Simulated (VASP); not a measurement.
A run of VASP 6.6.1 is set up as follows.

File INCAR:

```
PREC     = Accurate       # precision mode
ENCUT    = 600            # plane-wave cutoff, eV
EDIFF    = 1E-6           # SCF threshold, eV
ISMEAR   = 0              # smearing method
SIGMA    = 0.1            # smearing width, eV
LREAL    = False          # projectors in reciprocal space
LASPH    = True           # aspherical terms in the spheres
NELM     = 80             # most SCF steps
ALGO     = Fast           # electronic algorithm
ISIF     = 3              # what is computed and relaxed
LWAVE    = False          # write WAVECAR
LCHARG   = False          # write CHGCAR
GGA      = PE             # functional
IBRION   = 2              # ionic algorithm
NSW      = 100            # ionic steps
EDIFFG   = -0.01          # ionic threshold
KPAR     = 4
```

KPOINTS

```
Automatic mesh
0
Gamma
  6 10 4
```

Contents of POSCAR:

```
TiGeRu4
1.0
    6.1264275216      0.0000000000      0.0000000000
    0.0000000000      2.9508882765      0.0000000000
    0.0000000000      0.0000000000      9.4663894713
Ti Ge Ru
2 2 8
Direct
    0.2500000000      0.5000000000      0.4687289355
    0.7500000000      0.5000000000      0.5312710645
    0.5000000000      0.0000000000      0.0000000000
    0.0000000000      0.0000000000      0.0000000000
    0.4640293427      0.0000000000      0.6586264730
    0.0359706573      0.0000000000      0.6586264730
    0.7500000000      0.5000000000      0.8349373971
    0.2500000000      0.5000000000      0.8547863890
    0.5359706573      0.0000000000      0.3413735270
    0.9640293427      0.0000000000      0.3413735270
    0.7500000000      0.5000000000      0.1452136110
    0.2500000000      0.5000000000      0.1650626029
```

Potentials or basis: VASP PAW PBE potentials, release 64 (Ti_sv, Ge_d, Ru_pv).

Launch:

```sh
$ cat potpaw_PBE.64/Ti_sv/POTCAR potpaw_PBE.64/Ge_d/POTCAR potpaw_PBE.64/Ru_pv/POTCAR > POTCAR
$ mpirun -np 4 vasp_std > vasp.out
```

(1) Predict the band gap on the k mesh.

(2) What does it give for the relaxed volume?

(3) Estimate the relaxed cell.

Answers

(1) zero (bands 82 and 83 overlap by 0.83 eV).

(2) 14.27 Å³/atom.

(3) a = 6.126 Å, b = 2.953 Å, c = 9.465 Å, α = 90.00°, β = 90.00°, γ = 90.00°.

The PBE cell relaxation behind this (12 atoms in its input) took 52 min (wall time) on 4 MPI ranks of AMD EPYC 7R13 (Zen 3). The host was shared, so the time is rough.
